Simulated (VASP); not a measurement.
# Ta4Co7Si3W2 in VASP: single point with PBE

Aim: the single point of Ta4Co7Si3W2 with PBE.

Everything below comes from runs of VASP 6.6.1. Logs are shortened: lines on timing, memory, paths and dates and some standing lists are left out, and cuts for length are marked.

## Step 1: The cell of the first run

The cell holds a disordered packing, 16 atoms: a = 5.854 Å, b = 6.048 Å, c = 6.315 Å, α = 88.37°, β = 91.36°, γ = 90.30°.

## Step 2: Single point, PBE

INCAR reads:

```
  PREC = Accurate
  ENCUT = 520
  EDIFF = 1E-6
  ISMEAR = -1
  SIGMA = 0.2137
  LREAL = Auto
  LASPH = T
  NELM = 100
  ALGO = Normal
  ISIF = 2
  LWAVE = F
  LCHARG = T
  GGA = PE
  LELF = T
  LVHAR = T
  NBANDS = 88
```

KPOINTS reads:

```
regular mesh
0
Gamma
  4 4 4
```

POSCAR reads:

```
Ta4Co7Si3W2
1.0
    5.8536600000     -0.0150070000     -0.0721260000
   -0.0150070000      6.0477940000      0.0876360000
   -0.0721260000      0.0876360000      6.3142370000
Co Ta Si W
7 4 3 2
Direct
    0.6115578061      0.6561631238      0.5902297283
    0.3456019620      0.5929098646      0.9937909736
    0.3113873654      0.9342077797      0.8469250221
    0.5498811433      0.0339325017      0.5103298677
    0.9365448523      0.1161266124      0.6826808551
    0.5458471544      0.3686725335      0.7910367225
    0.8574195296      0.9958102219      0.2710526950
    0.7934299867      0.3797485430      0.4073066085
    0.7027432854      0.8232645685      0.9027342607
    0.4503965213      0.1591285350      0.1252617911
    0.2621676537      0.3727027058      0.4438023437
    0.1658834814      0.9301370966      0.4842348504
    0.5209121119      0.7578770985      0.2729633521
    0.0491767431      0.6606182226      0.1903365171
    0.9924519796      0.2512112674      0.0111879941
    0.0433029947      0.5855653887      0.7639739118
```

Potentials or basis: VASP PAW PBE potentials, release 64 (Co, Ta_pv, Si, W_sv).

Command:

```bash
cat potpaw_PBE.64/Co/POTCAR potpaw_PBE.64/Ta_pv/POTCAR potpaw_PBE.64/Si/POTCAR potpaw_PBE.64/W_sv/POTCAR > POTCAR
mpirun -np 1 vasp_std > vasp.out
```

OUTCAR:

```text
PREC = Accurate
   ENCUT = 520
   EDIFF = 1E-6
   ISMEAR = -1
   LREAL = Auto
   LASPH = T
   NELM = 100
   ISIF = 2
   GGA = PE

 ion  position               nearest neighbor table
   1  0.612  0.656  0.590-  13 2.13   6 2.16   9 2.29   8 2.33   4 2.35  16 2.76  11 2.82   3 2.98
                             2 3.03
   2  0.346  0.593  0.994-  14 2.20   6 2.24   3 2.25  16 2.26  13 2.27   9 2.57  10 2.80  15 2.92
                             1 3.03  11 3.15
   3  0.311  0.934  0.847-   2 2.25  10 2.38   9 2.41  12 2.43   4 2.63   5 2.64  16 2.68  15 2.91
                             6 2.97   1 2.98  13 3.09  14 3.12
   4  0.550  0.034  0.510-  13 2.28  12 2.33   1 2.35   7 2.39   5 2.54  10 2.58   8 2.60   3 2.63
                            11 2.68   6 2.73   9 2.88
   5  0.937  0.116  0.683-  12 2.19  15 2.27   8 2.46   4 2.54   9 2.62   3 2.64   7 2.75   6 2.86
                            11 2.88  16 2.96  16 3.30
   6  0.546  0.369  0.791-   1 2.16   2 2.24  10 2.50  11 2.72   4 2.73   8 2.85   5 2.86   3 2.97
                             9 2.99  15 3.01  16 3.19  16 3.23
   7  0.857  0.996  0.271-  12 2.26  15 2.37   4 2.39  14 2.40  13 2.43   8 2.53   9 2.71  10 2.71
                             5 2.75
   8  0.793  0.380  0.407-   1 2.33   5 2.46   7 2.53   4 2.60  14 2.64  11 2.75   6 2.85  13 2.89
                            15 2.91  16 2.96  10 2.99  11 3.12
   9  0.703  0.823  0.903-   1 2.29   3 2.41   2 2.57  13 2.61   5 2.62  16 2.64   7 2.71  14 2.85
                             4 2.88  10 2.93   6 2.99  15 3.17
  10  0.450  0.159  0.125-   3 2.38   6 2.50   4 2.58  13 2.61  11 2.68   7 2.71   2 2.80  15 2.81
                             9 2.93   8 2.99  12 3.13  15 3.31
  11  0.262  0.373  0.444-  14 2.63   4 2.68  10 2.68   6 2.72  12 2.74   8 2.75  16 2.77   1 2.82
                             5 2.88  13 2.96   8 3.12   2 3.15  15 3.22
  12  0.166  0.930  0.484-   5 2.19   7 2.26   4 2.33   3 2.43  14 2.58  13 2.72  11 2.74  16 2.80
                            10 3.13
  13  0.521  0.758  0.273-   1 2.13   2 2.27   4 2.28   7 2.43  10 2.61   9 2.61  12 2.72  14 2.86
                             8 2.89  11 2.96   3 3.09
  14  0.049  0.661  0.190-   2 2.20   7 2.40  12 2.58  11 2.63   8 2.64  16 2.74  15 2.77   9 2.85
                            13 2.86   3 3.12
  15  0.992  0.251  0.011-   5 2.27   7 2.37  16 2.54  14 2.77  10 2.81   8 2.91   3 2.91   2 2.92
                             6 3.01   9 3.17  11 3.22  10 3.31
  16  0.043  0.586  0.764-   2 2.26  15 2.54   9 2.64   3 2.68  14 2.74   1 2.76  11 2.77  12 2.80
                             8 2.96   5 2.96   6 3.19   6 3.23   5 3.30

  LATTYP: Found a triclinic cell.
 ALAT       =     6.0484475318
 B/A-ratio  =     1.3880441803
 C/A-ratio  =     1.0441120599
 COS(alpha) =     0.0038759931
 COS(beta)  =     0.0283903743
 COS(gamma) =     0.7167964418

  Lattice vectors:

 A1 = (   0.0150070000,  -6.0477940000,  -0.0876360000)
 A2 = (  -5.8386530000,  -6.0327870000,  -0.0155100000)
 A3 = (   0.0721260000,  -0.0876360000,  -6.3142370000)

Analysis of symmetry for initial positions (statically):
=====================================================================
 Subroutine PRICEL returns:
[... 170 lines left out ...]
     AMIX     =   0.40;   BMIX     =  1.00
     AMIX_MAG =   1.60;   BMIX_MAG =  1.00
  volume/ion in A,a.u.               =      13.97        94.25
  Fermi-wavevector in a.u.,A,eV,Ry     =   1.423800  2.690593 27.581835  2.027208
  Thomas-Fermi vector in A             =   2.544359
   LORBIT       =      0    0 simple, 1 ext, 2 COOP (PROOUT), +10 PAW based schemes
   GGA     = PE    functional components
   LHFCALC =     F    Hartree Fock is set to
   AEXX    =    0.0000 exact exchange contribution
   IVDW    =     0    specifies the selected vdW correction
   LEPSILON=     F    determine dielectric tensor
   LRPA    =     F    only Hartree local field effects (RPA)
 non-spin polarized calculation
  energy-cutoff  :      520.00
  volume of cell :      223.46
 maximum number of plane-waves:      6035
 NGX is ok and might be reduce to    48
   NGX = 21   NGY = 23   NGZ = 23

 number of electron     146.9999999 magnetization

 Free energy of the ion-electron system (eV)
  ---------------------------------------------------
  ext. energy  EPLUGINS =         0.00000000
  ---------------------------------------------------
  free energy    TOTEN  =      -136.18416576 eV

  energy without entropy =     -133.71216256  energy(sigma->0) =     -134.94816416

 E-fermi :   8.9017     XC(G=0): -12.6516

 val. band max:        8.8954256460   @ k =   0.5000  -0.2500   0.2500
 cond. band min:       8.9055290281   @ k =   0.5000   0.0000   0.5000
 fundamental gap:      0.0101033821
 Fermi energy:         8.9017444619

 k-point     1 :       0.0000    0.0000    0.0000
  band No.  band energies     occupation
      1     -65.1090      2.00000
      2     -64.9440      2.00000
      3     -29.7401      2.00000
      4     -29.3946      2.00000
      5     -29.3246      2.00000
      6     -29.2379      2.00000
[... 2101 lines left out ...]
     84      10.4294      0.00157
     85      10.6269      0.00062

 [... further k-points ...]

 [bands above 85 left out]

------------------------ aborting loop because EDIFF is reached ----------------------------------------

  FORCE on cell =-STRESS in cart. coord.  units (eV):
  Direction    XX          YY          ZZ          XY          YZ          ZX
  --------------------------------------------------------------------------------------
  -------------------------------------------------------------------------------------
  Total        9.8231539     10.8548984     21.1305863     -6.9914078      2.0819483     -2.9067381
  in kB       70.4315192     77.8290758    151.5052414    -50.1280423     14.9274649    -20.8411658
  external PRESSURE =      99.9219455 kB  Pullay stress =       0.0000000 kB

 VOLUME and BASIS-vectors are now :
 -----------------------------------------------------------------------------
  energy-cutoff  :      520.00
  volume of cell :      223.46
      direct lattice vectors                 reciprocal lattice vectors
     5.853660000 -0.015007000 -0.072126000     0.170858285  0.000395767  0.001946180
    -0.015007000  6.047794000  0.087636000     0.000395767  0.165383725 -0.002290858
    -0.072126000  0.087636000  6.314237000     0.001946180 -0.002290858  0.158426288

 POSITION                                       TOTAL-FORCE (eV/Angst)
 -----------------------------------------------------------------------------------
      3.52743      4.01089      3.74024        -0.680106      0.234997     -0.082528
      1.94246      3.66770      6.30207         1.280227     -1.739123      2.295523
      1.74765      5.71944      5.40710        -1.565036      1.453473     -1.592959
      3.18150      0.24169      3.18566        -0.810417      0.667923      1.120433
      5.43123      0.74808      4.25324        -0.576567     -0.298537     -0.600546
      3.13262      2.29079      4.98773         1.010697     -2.635256     -0.018697
[... 8 lines left out ...]
      5.80490      1.50536      0.02108         0.039340      0.240600      1.238914
      0.18959      3.60768      4.87211        -0.490337      0.429479     -2.819999
 -----------------------------------------------------------------------------------
    total drift:                                0.002131     -0.005062      0.003768

  FREE ENERGIE OF THE ION-ELECTRON SYSTEM (eV)
  ---------------------------------------------------
  free  energy   TOTEN  =      -136.1841657643 eV

  energy  without entropy=     -133.7121625634  energy(sigma->0) =     -134.94816416
```

stdout:

```text
POSCAR found type information on POSCAR CoTaSiW
 POSCAR found :  4 types and      16 ions
 scaLAPACK will be used
 LDA part: xc-table for (Slater+PW92), standard interpolation
 POSCAR, INCAR and KPOINTS ok, starting setup
 FFT: planning ... GRIDC
 FFT: planning ... GRID_SOFT
 FFT: planning ... GRID
 WAVECAR not read
 entering main loop
```

Run time: 29 min. Hardware: 1 thread of Intel Xeon 6975P-C (Granite Rapids), shared host; peak memory 0.61 GiB.

Results:

- Free energy: -136.1842 eV
- Pressure: 10.0 GPa
- Largest force: 3.152 eV/Å
- Band gap on the k mesh: zero (an odd number of electrons rules out a gap without spin polarisation)

Forces in eV/Å, atoms in the order of the input:
```
Co  -0.680  0.235 -0.083
Co   1.280 -1.739  2.296
Co  -1.565  1.453 -1.593
Co  -0.810  0.668  1.120
Co  -0.577 -0.299 -0.601
Co   1.011 -2.635 -0.019
Co   0.191 -1.431  0.090
Ta  -1.541  0.326 -0.389
Ta   1.429  1.528  1.269
Ta   0.646  0.914 -0.569
Ta   1.003  1.011  0.726
Si   1.153 -0.706  0.137
Si  -0.323 -0.883 -0.258
Si  -0.766  0.888 -0.547
W    0.039  0.241  1.239
W   -0.490  0.429 -2.820
```

Caveat: the atoms stand as in a frame of molecular dynamics; spin-orbit coupling is left out, which moves the levels of the heavy elements; the run has no spin polarisation. Spin polarisation is off, so any magnetic state and its effect on volume and gap are missing.
